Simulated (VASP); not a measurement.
# SnPb3Se4 (R3m) in VASP: single point with PBE

Aim: the single point of SnPb3Se4 with PBE.

Everything below comes from runs of VASP 6.6.1. Logs are shortened: lines on timing, memory, paths and dates and some standing lists are left out, and cuts for length are marked.

## 1. The cell of the first run

It takes space group R3m (No. 160, trigonal). Conventional cell: a = 8.763 Å, b = 8.763 Å, c = 10.767 Å, α = 90.00°, β = 90.00°, γ = 120.00°. Within 3.8 Å of Sn (site symmetry 3m) lie 6 Se at 2.88 to 3.33 Å. Pb (site symmetry m) has 6 Se at 3.07 to 3.14 Å within 4.0 Å. Within 4.0 Å of Se (site symmetry 3m) lie 6 Pb at 3.07 to 3.14 Å. Within 3.8 Å of Se (site symmetry m) lie 2 Sn at 2.88 to 3.33 Å and 4 Pb at 3.08 to 3.14 Å.

## 2. Single point, PBE

Contents of INCAR:

```
SYSTEM = SnPb3Se4
PREC = Accurate
ENCUT = 520
EDIFF = 1E-7
ISMEAR = 0
SIGMA = 0.01
LREAL = .False.
LASPH = .True.
NELM = 60
ALGO = Normal
ISIF = 2
LWAVE = .False.
LCHARG = .False.
GGA = PE
NBANDS = 50
```

Contents of KPOINTS:

```
regular mesh
0
Gamma
  6 6 6
  0 0 0
```

Contents of POSCAR:

```
SnPb3Se4
1.0
    4.3816879238      2.5297687023      3.5890330980
   -4.3816879238      2.5297687023      3.5890330980
    0.0000000000     -5.0595374046      3.5890330980
Sn Pb Se
1 3 4
Direct
    0.9851808520      0.9851808520      0.9851808520
    0.9970185638      0.4970186615      0.4970186615
    0.4970186615      0.4970186615      0.9970185638
    0.4970186615      0.9970185638      0.4970186615
    0.5025404002      0.5025404002      0.5025404002
    0.5210128370      0.0017726873      0.0017726873
    0.0017726873      0.0017726873      0.5210128370
    0.0017726873      0.5210128370      0.0017726873
```

Potentials or basis: VASP PAW PBE potentials, release 64 (Sn_d, Pb_d, Se).

Command:

```console
$ cat potpaw_PBE.64/Sn_d/POTCAR potpaw_PBE.64/Pb_d/POTCAR potpaw_PBE.64/Se/POTCAR > POTCAR
$ mpirun -np 1 vasp_std > vasp.out
```

OUTCAR:

```text
SYSTEM = SnPb3Se4
   PREC = Accurate
   ENCUT = 520
   EDIFF = 1E-7
   ISMEAR = 0
   LREAL = .False.
   LASPH = .True.
   NELM = 60
   ISIF = 2
   GGA = PE

 ion  position               nearest neighbor table
   1  0.985  0.985  0.985-   7 2.88   6 2.88   8 2.88
   2  0.997  0.497  0.497-   5 3.07   8 3.08   7 3.08   8 3.14   7 3.14   5 3.14
   3  0.497  0.497  0.997-   5 3.07   6 3.08   8 3.08   6 3.14   8 3.14   5 3.14
   4  0.497  0.997  0.497-   5 3.07   6 3.08   7 3.08   6 3.14   7 3.14   5 3.14
   5  0.503  0.503  0.503-   3 3.07   2 3.07   4 3.07   3 3.14   4 3.14   2 3.14
   6  0.521  0.002  0.002-   1 2.88   4 3.08   3 3.08   4 3.14   3 3.14
   7  0.002  0.002  0.521-   1 2.88   2 3.08   4 3.08   2 3.14   4 3.14
   8  0.002  0.521  0.002-   1 2.88   2 3.08   3 3.08   2 3.14   3 3.14

  LATTYP: Found a trigonal (rhomboedric) cell.
 ALAT       =     6.2032312005
 COS(alpha) =     0.0021231559

  Lattice vectors:

 A1 = (   4.3816879238,   2.5297687023,   3.5890330980)
 A2 = (  -4.3816879238,   2.5297687023,   3.5890330980)
 A3 = (   0.0000000000,  -5.0595374046,   3.5890330980)

Analysis of symmetry for initial positions (statically):
=====================================================================
 Subroutine PRICEL returns:
 Original cell was already a primitive cell.

 Routine SETGRP: Setting up the symmetry group for a
 trigonal (rhombohedral) supercell.

 Subroutine GETGRP returns: Found  6 space group operations
 (whereof  6 operations were pure point group operations)
 out of a pool of 12 trial point group operations.

The static configuration has the point symmetry C_3v.

Analysis of symmetry for dynamics (positions and initial velocities):
=====================================================================
 Subroutine PRICEL returns:
 Original cell was already a primitive cell.

 Routine SETGRP: Setting up the symmetry group for a
 trigonal (rhombohedral) supercell.

 Subroutine GETGRP returns: Found  6 space group operations
 (whereof  6 operations were pure point group operations)
 out of a pool of 12 trial point group operations.

The dynamic configuration has the point symmetry C_3v.

 Subroutine INISYM returns: Found  6 space group operations
 (whereof  6 operations are pure point group operations),
 and found     1 'primitive' translations

[... 109 lines left out ...]
   NSW    =      0    number of steps for IOM
   IBRION =     -1    ionic relax: 0-MD 1-quasi-New 2-CG
   NFREE  =      0    steps in history (QN), initial steepest desc. (CG)
   ISIF   =      2    stress and relaxation
   ISYM   =      2    0-nonsym 1-usesym 2-fastsym
   POTIM  = 0.5000    time-step for ionic-motion
   TEBEG  =    0.0;   TEEND  =   0.0 temperature during run
   PSTRESS=    0.0 pullay stress
   NELECT =      80.0000    total number of electrons
   NUPDOWN=      -1.0000    fix difference up-down
   EMIN   =  10.00;   EMAX   =-10.00  energy-range for DOS
   EFERMI =   0.00;   METHOD = LEGACY
   ISMEAR =     0;   SIGMA  =   0.01  broadening in eV -4-tet -1-fermi 0-gaus
   EFERMI_NEDOS =   21; number of points for ismear=-14 and -15
   IALGO  =     38    algorithm
   IMIX   =      4    mixing-type and parameters
     AMIX     =   0.40;   BMIX     =  1.00
     AMIX_MAG =   1.60;   BMIX_MAG =  1.00
  volume/ion in A,a.u.               =      29.84       201.35
  Fermi-wavevector in a.u.,A,eV,Ry     =   1.137159  2.148919 17.594108  1.293130
  Thomas-Fermi vector in A             =   2.273864
   LORBIT       =      0    0 simple, 1 ext, 2 COOP (PROOUT), +10 PAW based schemes
   GGA     = PE    functional components
   LHFCALC =     F    Hartree Fock is set to
   AEXX    =    0.0000 exact exchange contribution
   IVDW    =     0    specifies the selected vdW correction
   LEPSILON=     F    determine dielectric tensor
   LRPA    =     F    only Hartree local field effects (RPA)
 non-spin polarized calculation
 Gauss-broadening in eV      SIGMA  =   0.01
  energy-cutoff  :      520.00
  volume of cell :      238.70
 maximum number of plane-waves:      6476
 NGX is ok and might be reduce to    48

 number of electron      80.0000016 magnetization

 Free energy of the ion-electron system (eV)
  ---------------------------------------------------
  ext. energy  EPLUGINS =         0.00000000
  ---------------------------------------------------
  free energy    TOTEN  =       -32.80073648 eV

  energy without entropy =      -32.80073648  energy(sigma->0) =      -32.80073648

 E-fermi :   4.9825     XC(G=0):  -9.2971

 val. band max:        4.9120979845   @ k =   0.5000   0.5000   0.5000
 cond. band min:       5.0407831954   @ k =   0.5000   0.5000   0.5000
 fundamental gap:      0.1286852109
 Fermi energy:         4.9825397913

 k-point     1 :       0.0000    0.0000    0.0000
  band No.  band energies     occupation
      1     -16.6795      2.00000
      2     -16.6795      2.00000
      3     -16.6661      2.00000
      4     -16.6661      2.00000
      5     -16.6594      2.00000
      6     -12.3633      2.00000
[... 1261 lines left out ...]
     49       8.2131      0.00000
     50       8.3008      0.00000

 [... further k-points ...]

------------------------ aborting loop because EDIFF is reached ----------------------------------------

  FORCE on cell =-STRESS in cart. coord.  units (eV):
  Direction    XX          YY          ZZ          XY          YZ          ZX
  --------------------------------------------------------------------------------------
  -------------------------------------------------------------------------------------
  Total       -0.0515422     -0.0515422     -0.0416048      0.0000000      0.0000000      0.0000000
  in kB       -0.3459574     -0.3459574     -0.2792563      0.0000000      0.0000000      0.0000000
  external PRESSURE =      -0.3237237 kB  Pullay stress =       0.0000000 kB

 VOLUME and BASIS-vectors are now :
 -----------------------------------------------------------------------------
  energy-cutoff  :      520.00
  volume of cell :      238.70
      direct lattice vectors                 reciprocal lattice vectors
     4.381687924  2.529768702  3.589033098     0.114111276  0.065882176  0.092875525
    -4.381687924  2.529768702  3.589033098    -0.114111276  0.065882176  0.092875525
     0.000000000 -5.059537405  3.589033098     0.000000000 -0.131764352  0.092875525

 POSITION                                       TOTAL-FORCE (eV/Angst)
 -----------------------------------------------------------------------------------
      0.00000      0.00000     10.60754        -0.000000     -0.000000      0.011436
      2.19084      1.26488      7.14597         0.002267      0.001309     -0.000561
      0.00000     -2.52977      7.14597        -0.000000     -0.002618     -0.000561
     -2.19084      1.26488      7.14597        -0.002267      0.001309     -0.000561
      0.00000      0.00000      5.41090        -0.000000     -0.000000     -0.001138
      2.27515      1.31356      1.88266        -0.004942     -0.002853     -0.002872
      0.00000     -2.62711      1.88266        -0.000000      0.005707     -0.002872
     -2.27515      1.31356      1.88266         0.004942     -0.002853     -0.002872
 -----------------------------------------------------------------------------------
    total drift:                                0.000000      0.000006     -0.001660

  FREE ENERGIE OF THE ION-ELECTRON SYSTEM (eV)
  ---------------------------------------------------
  free  energy   TOTEN  =       -32.8007364827 eV

  energy  without entropy=      -32.8007364827  energy(sigma->0) =      -32.80073648
```

stdout:

```text
POSCAR found type information on POSCAR SnPbSe
 POSCAR found :  3 types and       8 ions
 scaLAPACK will be used
 LDA part: xc-table for (Slater+PW92), standard interpolation
 POSCAR, INCAR and KPOINTS ok, starting setup
 FFT: planning ... GRIDC
 FFT: planning ... GRID_SOFT
 FFT: planning ... GRID
 WAVECAR not read
 entering main loop
```

Run time: 11 min. Hardware: 1 thread of Intel Xeon 8259CL, shared host; peak memory 0.54 GiB.

What came out:

```yaml
Free_energy: -32.8007 eV
Pressure: 0.0 GPa
Largest_force: 0.011 eV/Å
Band_gap_on_the_k_mesh: 0.13 eV
```

Forces on the atoms (eV/Å):
```
Sn   0.000  0.000  0.011
Pb   0.002  0.001 -0.001
Pb   0.000 -0.003 -0.001
Pb  -0.002  0.001 -0.001
Se   0.000  0.000 -0.001
Se  -0.005 -0.003 -0.003
Se   0.000  0.006 -0.003
Se   0.005 -0.003 -0.003
```

Levels at points of the mesh, in eV from the valence-band top:
| k point | band 37 | band 38 | band 39 | band 40 | band 41 | band 42 | band 43 | band 44 |
| --- | --- | --- | --- | --- | --- | --- | --- | --- |
| (0.00, 0.00, 0.00) | -3.25 | -2.09 | -2.09 | -2.03 | 3.15 | 3.27 | 3.27 | 4.16 |
| (0.50, 0.00, 0.00) | -1.93 | -1.72 | -1.12 | -0.98 | 1.46 | 1.55 | 1.86 | 2.20 |
| (0.50, 0.50, 0.00) | -1.29 | -1.07 | -1.01 | -0.62 | 0.84 | 1.02 | 1.06 | 1.22 |
| (0.50, 0.50, 0.50) | -0.68 | -0.53 | -0.53 | 0.00 | 0.13 | 0.13 | 0.20 | 0.28 |

Caveat: spin-orbit coupling is left out, which moves the levels of the heavy elements. A k mesh can miss the band edges.
